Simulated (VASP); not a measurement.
# HfB2 (P6/mmm) in VASP: notebook

The runs below take HfB2 through single point, relaxation of cell and atoms, with PBEsol.

All numbers are computed with VASP 6.6.1; they aren't measurements. Logs are shortened: lines on timing, memory, paths and dates and some standing lists are left out, and cuts for length are marked.

## Step 1: The cell of the first run

The structure is hexagonal, space group P6/mmm (No. 191). Conventional cell: a = 3.128 Å, b = 3.128 Å, c = 3.446 Å, α = 90.00°, β = 90.00°, γ = 120.00°. Hf (site symmetry 6/mmm) has 12 B at 2.50 Å and 6 Hf at 3.13 Å within 3.3 Å. B (site symmetry -6m2) has 3 B at 1.81 Å within 2.4 Å.

## Step 2: Single point, PBEsol

INCAR

```
PREC = Accurate ; ENCUT = 520
EDIFF = 1E-6 ; ISMEAR = 0
SIGMA = 0.1 ; LREAL = F
LASPH = T ; NELM = 100
ALGO = Normal ; ISIF = 2
LWAVE = F ; LCHARG = T
GGA = PS ; LELF = T
LVHAR = T ; NBANDS = 15
```

KPOINTS

```
Automatic mesh
0
Gamma
  21 21 16
```

POSCAR

```
HfB2
1.0
    3.1276632181      0.0000000000      0.0000000000
   -1.5638316091      2.7086358014      0.0000000000
    0.0000000000      0.0000000000      3.4462844802
Hf B
1 2
Direct
    0.0000000000      0.0000000000      0.0000000000
    0.3333333333      0.6666666667      0.5000000000
    0.6666666667      0.3333333333      0.5000000000
```

Potentials or basis: VASP PAW PBE potentials, release 64 (Hf_pv, B).

On the command line:

```
cat potpaw_PBE.64/Hf_pv/POTCAR potpaw_PBE.64/B/POTCAR > POTCAR
mpirun -np 1 vasp_std > vasp.out
```

OUTCAR:

```text
PREC = Accurate
   ENCUT = 520
   EDIFF = 1E-6
   ISMEAR = 0
   LREAL = F
   LASPH = T
   NELM = 100
   ISIF = 2
   GGA = PS

 ion  position               nearest neighbor table
   1  0.000  0.000  0.000-   2 2.50   3 2.50   2 2.50   3 2.50   3 2.50   3 2.50   2 2.50   2 2.50
                             3 2.50   3 2.50   2 2.50   2 2.50
   2  0.333  0.667  0.500-   3 1.81   3 1.81   3 1.81   1 2.50   1 2.50   1 2.50   1 2.50   1 2.50
                             1 2.50
   3  0.667  0.333  0.500-   2 1.81   2 1.81   2 1.81   1 2.50   1 2.50   1 2.50   1 2.50   1 2.50
                             1 2.50

  LATTYP: Found a hexagonal cell.
 ALAT       =     3.1276632181
 C/A-ratio  =     1.1018719855

  Lattice vectors:

 A1 = (   3.1276632181,   0.0000000000,   0.0000000000)
 A2 = (  -1.5638316091,   2.7086358014,   0.0000000000)
 A3 = (   0.0000000000,   0.0000000000,   3.4462844802)

Analysis of symmetry for initial positions (statically):
=====================================================================
 Subroutine PRICEL returns:
 Original cell was already a primitive cell.

 Routine SETGRP: Setting up the symmetry group for a
 hexagonal supercell.

 Subroutine GETGRP returns: Found 24 space group operations
 (whereof 24 operations were pure point group operations)
 out of a pool of 24 trial point group operations.

The static configuration has the point symmetry D_6h.

Analysis of symmetry for dynamics (positions and initial velocities):
=====================================================================
 Subroutine PRICEL returns:
 Original cell was already a primitive cell.

 Routine SETGRP: Setting up the symmetry group for a
 hexagonal supercell.

 Subroutine GETGRP returns: Found 24 space group operations
 (whereof 24 operations were pure point group operations)
 out of a pool of 24 trial point group operations.

The dynamic configuration has the point symmetry D_6h.

 Subroutine INISYM returns: Found 24 space group operations
 (whereof 24 operations are pure point group operations),
 and found     1 'primitive' translations

----------------------------------------------------------------------------------------

                                     Primitive cell

  volume of cell :      29.1959

  direct lattice vectors                    reciprocal lattice vectors
     3.127663218  0.000000000  0.000000000     0.319727519  0.184594769  0.000000000
    -1.563831609  2.708635801  0.000000000     0.000000000  0.369189538  0.000000000
     0.000000000  0.000000000  3.446284480     0.000000000  0.000000000  0.290167572

  length of vectors
[... 94 lines left out ...]
   PSTRESS=    0.0 pullay stress
   NELECT =      16.0000    total number of electrons
   NUPDOWN=      -1.0000    fix difference up-down
   EMIN   =  10.00;   EMAX   =-10.00  energy-range for DOS
   EFERMI =   0.00;   METHOD = LEGACY
   ISMEAR =     0;   SIGMA  =   0.10  broadening in eV -4-tet -1-fermi 0-gaus
   EFERMI_NEDOS =   21; number of points for ismear=-14 and -15
   IALGO  =     38    algorithm
   IMIX   =      4    mixing-type and parameters
     AMIX     =   0.40;   BMIX     =  1.00
     AMIX_MAG =   1.60;   BMIX_MAG =  1.00
  volume/ion in A,a.u.               =       9.73        65.67
  Fermi-wavevector in a.u.,A,eV,Ry     =   1.339700  2.531666 24.419686  1.794796
  Thomas-Fermi vector in A             =   2.468071
   LORBIT       =      0    0 simple, 1 ext, 2 COOP (PROOUT), +10 PAW based schemes
   GGA     = PS    functional components
   LHFCALC =     F    Hartree Fock is set to
   AEXX    =    0.0000 exact exchange contribution
   IVDW    =     0    specifies the selected vdW correction
   LEPSILON=     F    determine dielectric tensor
   LRPA    =     F    only Hartree local field effects (RPA)
 non-spin polarized calculation
 Gauss-broadening in eV      SIGMA  =   0.10
  energy-cutoff  :      520.00
  volume of cell :       29.20
 maximum number of plane-waves:       801
 NGX is ok and might be reduce to    24
   NGX = 11   NGY = 11   NGZ = 13

 number of electron      15.9999999 magnetization

 Free energy of the ion-electron system (eV)
  ---------------------------------------------------
  ext. energy  EPLUGINS =         0.00000000
  ---------------------------------------------------
  free energy    TOTEN  =       -27.86560668 eV

  energy without entropy =      -27.86439777  energy(sigma->0) =      -27.86500223

 E-fermi :   7.7657     XC(G=0): -12.7648

 val. band max:        7.7141690645   @ k =   0.0476   0.0000   0.2500
 cond. band min:       7.7782927723   @ k =   0.0952   0.0000   0.3125
 fundamental gap:      0.0641237078
 Fermi energy:         7.7656939421

 k-point     1 :       0.0000    0.0000    0.0000
  band No.  band energies     occupation
      1     -22.8193      2.00000
      2     -22.2994      2.00000
      3     -22.2994      2.00000
      4      -6.1308      2.00000
      5       4.6322      2.00000
      6       4.7233      2.00000
      7       4.7233      2.00000
      8       4.9982      2.00000
      9      11.7689      0.00000
     10      11.7689      0.00000
     11      12.5021      0.00000
     12      12.5021      0.00000
     13      12.7212      0.00000
     14      12.7212      0.00000
[... 401 lines left out ...]
      2     -22.7066      2.00000
      3     -22.4127      2.00000
      4      -4.8261      2.00000
      5       2.2106      2.00000
      6       4.0214      2.00000
      7       4.1582      2.00000
      8       5.8171      2.00000
      9       9.6614      0.00000
     10      10.0900      0.00000
     11      11.6240      0.00000
     12      12.9373      0.00000
     13      14.4278      0.00000
     14      14.9846      0.00000
     15      16.4671      0.00000

 [... further k-points ...]
[... 5 lines left out ...]
  --------------------------------------------------------------------------------------
  -------------------------------------------------------------------------------------
  Total       -0.0301217     -0.0301217      0.0296425      0.0000000      0.0000000      0.0000000
  in kB       -1.6529824     -1.6529824      1.6266842      0.0000000      0.0000000      0.0000000
  external PRESSURE =      -0.5597602 kB  Pullay stress =       0.0000000 kB

 VOLUME and BASIS-vectors are now :
 -----------------------------------------------------------------------------
  energy-cutoff  :      520.00
  volume of cell :       29.20
      direct lattice vectors                 reciprocal lattice vectors
     3.127663218  0.000000000  0.000000000     0.319727519  0.184594769  0.000000000
    -1.563831609  2.708635801  0.000000000     0.000000000  0.369189538  0.000000000
     0.000000000  0.000000000  3.446284480     0.000000000  0.000000000  0.290167572

 POSITION                                       TOTAL-FORCE (eV/Angst)
 -----------------------------------------------------------------------------------
      0.00000      0.00000      0.00000         0.000000      0.000000      0.000000
     -0.00000      1.80576      1.72314         0.000000      0.000000     -0.000000
      1.56383      0.90288      1.72314        -0.000000     -0.000000      0.000000
 -----------------------------------------------------------------------------------
    total drift:                               -0.000000      0.000000     -0.000000

  FREE ENERGIE OF THE ION-ELECTRON SYSTEM (eV)
  ---------------------------------------------------
  free  energy   TOTEN  =       -27.8656066797 eV

  energy  without entropy=      -27.8643977733  energy(sigma->0) =      -27.86500223
```

stdout:

```text
POSCAR found type information on POSCAR HfB
 POSCAR found :  2 types and       3 ions
 scaLAPACK will be used
 -----------------------------------------------------------------------------
|                                                                             |
|                                                                             |
|     You enforced a specific xc type in the INCAR file but a different       |
|     I HOPE YOU KNOW WHAT YOU ARE DOING!                                     |
|                                                                             |
 -----------------------------------------------------------------------------

 LDA part: xc-table for (Slater+PW92), standard interpolation
 POSCAR, INCAR and KPOINTS ok, starting setup
 FFT: planning ... GRIDC
 FFT: planning ... GRID_SOFT
 FFT: planning ... GRID
 WAVECAR not read
 entering main loop
```

Run time: 98 s. Hardware: 1 thread of Intel Xeon 6975P-C, shared host; peak memory 0.3 GiB.

Results:

```yaml
Free_energy: -27.8656 eV
Pressure: -0.1 GPa
Band_gap_on_the_k_mesh: zero (band 8 reaches 8.55 eV, above the bottom of band 9 at 7.28 eV)
```

Caveat: the PAW data sets were made with another functional, which shifts forces and pressure a little; spin-orbit coupling is left out, which moves the levels of the heavy elements.

## Step 3: Relaxation of cell and atoms, PBEsol

This run uses another cell than the first one, of 9.88 Å³/atom, 1.015 times its volume.

INCAR

```
ALGO = Normal
EDIFF = 1E-6
EDIFFG = -0.003
ENCUT = 600
GGA = PS
IBRION = 2
ISIF = 3
ISMEAR = 0
LASPH = True
LCHARG = False
LREAL = False
LWAVE = False
NELM = 60
NSW = 80
PREC = Accurate
SIGMA = 0.1
```

KPOINTS

```
k-points
0
Gamma
  21 21 16
```

POSCAR

```
HfB2
1.0
    3.1400000000      0.0000000000      0.0000000000
   -1.5700000000      2.7193197700      0.0000000000
    0.0000000000      0.0000000000      3.4700000000
Hf B
1 2
Direct
    0.0000000000      0.0000000000      0.0000000000
    0.3333333333      0.6666666667      0.5000000000
    0.6666666667      0.3333333333      0.5000000000
```

Potentials or basis: VASP PAW PBE potentials, release 64 (Hf_pv, B).

On the command line:

```
cat potpaw_PBE.64/Hf_pv/POTCAR potpaw_PBE.64/B/POTCAR > POTCAR
mpirun -np 1 vasp_std > vasp.out
```

OUTCAR:

```text
EDIFF = 1E-6
   EDIFFG = -0.003
   ENCUT = 600
   GGA = PS
   IBRION = 2
   ISIF = 3
   ISMEAR = 0
   LASPH = True
   LREAL = False
   NELM = 60
   NSW = 80
   PREC = Accurate

 ion  position               nearest neighbor table
   1  0.000  0.000  0.000-   2 2.51   3 2.51   2 2.51   3 2.51   3 2.51   3 2.51   2 2.51   2 2.51
                             3 2.51   3 2.51   2 2.51   2 2.51
   2  0.333  0.667  0.500-   3 1.81   3 1.81   3 1.81   1 2.51   1 2.51   1 2.51   1 2.51   1 2.51
                             1 2.51
   3  0.667  0.333  0.500-   2 1.81   2 1.81   2 1.81   1 2.51   1 2.51   1 2.51   1 2.51   1 2.51
                             1 2.51

  LATTYP: Found a hexagonal cell.
 ALAT       =     3.1400000000
 C/A-ratio  =     1.1050955414

  Lattice vectors:

 A1 = (   3.1400000000,   0.0000000000,   0.0000000000)
 A2 = (  -1.5700000000,   2.7193197700,   0.0000000000)
 A3 = (   0.0000000000,   0.0000000000,   3.4700000000)

Analysis of symmetry for initial positions (statically):
=====================================================================
 Subroutine PRICEL returns:
 Original cell was already a primitive cell.

 Routine SETGRP: Setting up the symmetry group for a
 hexagonal supercell.

 Subroutine GETGRP returns: Found 24 space group operations
 (whereof 24 operations were pure point group operations)
[... 178 lines left out ...]
  external PRESSURE =     -38.2704861 kB  Pullay stress =       0.0000000 kB
[... 246 lines left out ...]
--------------------------------------- Ionic step        8  -------------------------------------------

 number of electron      16.0000001 magnetization

 Free energy of the ion-electron system (eV)
  ---------------------------------------------------
  ext. energy  EPLUGINS =         0.00000000
  ---------------------------------------------------
  free energy    TOTEN  =       -27.86789272 eV

  energy without entropy =      -27.86668728  energy(sigma->0) =      -27.86729000

 E-fermi :   7.7662     XC(G=0): -12.7656

 val. band max:        7.7144202987   @ k =   0.1905   0.1429   0.1875
 cond. band min:       7.7795237225   @ k =   0.0952  -0.0000   0.3125
 fundamental gap:      0.0651034238
 Fermi energy:         7.7662038054

 k-point     1 :       0.0000    0.0000    0.0000
  band No.  band energies     occupation
      1     -22.8190      2.00000
      2     -22.2971      2.00000
      3     -22.2971      2.00000
      4      -6.1309      2.00000
      5       4.6288      2.00000
      6       4.7304      2.00000
      7       4.7304      2.00000
      8       4.9918      2.00000
      9      11.7715      0.00000
     10      11.7715      0.00000
     11      12.4965      0.00000
     12      12.4965      0.00000
[... 331 lines left out ...]
 k-point    24 :       0.1905    0.0952    0.0000
  band No.  band energies     occupation
      1     -22.7473      2.00000
      2     -22.7054      2.00000
      3     -22.4107      2.00000
      4      -4.8257      2.00000
      5       2.2156      2.00000
      6       4.0254      2.00000
      7       4.1525      2.00000
      8       5.8182      2.00000
      9       9.6606      0.00000
     10      10.0901      0.00000
     11      11.6283      0.00000
     12      12.9381      0.00000

 [... further k-points ...]
[... 5 lines left out ...]
  --------------------------------------------------------------------------------------
  -------------------------------------------------------------------------------------
  Total       -0.0014326     -0.0014326     -0.0020886      0.0000000      0.0000000     -0.0000000
  in kB       -0.0786329     -0.0786329     -0.1146377      0.0000000      0.0000000     -0.0000000
  external PRESSURE =      -0.0906345 kB  Pullay stress =       0.0000000 kB
[... 18 lines left out ...]
  FREE ENERGIE OF THE ION-ELECTRON SYSTEM (eV)
  ---------------------------------------------------
  free  energy   TOTEN  =       -27.8678927223 eV

  energy  without entropy=      -27.8666872754  energy(sigma->0) =      -27.86729000

 reached required accuracy - stopping structural energy minimisation
```

Run time: 8.2 min. Hardware: 1 thread of Intel Xeon 6975P-C, shared host; peak memory 0.35 GiB.

Results:

```
Free energy                            : -27.8679 eV
Relaxed volume                         : 9.73 Å³/atom
Relaxed cell                           : a = 3.127 Å, b = 3.127 Å, c = 3.448 Å, α = 90.00°, β = 90.00°, γ = 120.00°
Space group after relaxing (to 0.05 Å) : P6/mmm (No. 191)
Energy gained by relaxing              : 1.8 meV/atom
Ionic steps                            : 8
Pressure after relaxing                : 0.0 GPa
Band gap on the k mesh                 : zero (band 8 reaches 8.56 eV, above the bottom of band 9 at 7.28 eV)
```

Step by step:
| step | energy change (eV) | largest force (eV/Å) | pressure (GPa) | volume (Å³) |
| --- | --- | --- | --- | --- |
| 1 | 0.0000 | 0.0000 | -3.83 | 29.63 |
| 2 | 0.0039 | 0.0000 | 5.33 | 28.63 |
| 3 | -0.0053 | 0.0000 | 0.00 | 29.19 |
| 4 | -0.0053 | 0.0000 | 0.06 | 29.19 |
| 5 | -0.0054 | 0.0000 | 0.06 | 29.18 |
| 6 | -0.0054 | 0.0000 | 0.06 | 29.18 |
| 7 | -0.0054 | 0.0000 | -0.06 | 29.20 |
| 8 | -0.0054 | 0.0000 | -0.01 | 29.19 |

Final structure:
```yaml
crystal:
  lattice:
    - [3.12654, 0.00000, 0.00000]
    - [-1.56327, 2.70766, 0.00000]
    - [0.00000, 0.00000, 3.44803]
  atoms:
    - { symbol: Hf, position: [0.00000, 0.00000, 0.00000] }
    - { symbol: B, position: [0.33333, 0.66667, 0.50000] }
    - { symbol: B, position: [0.66667, 0.33333, 0.50000] }
```

Caveat: the PAW data sets were made with another functional, which shifts forces and pressure a little; spin-orbit coupling is left out, which moves the levels of the heavy elements.
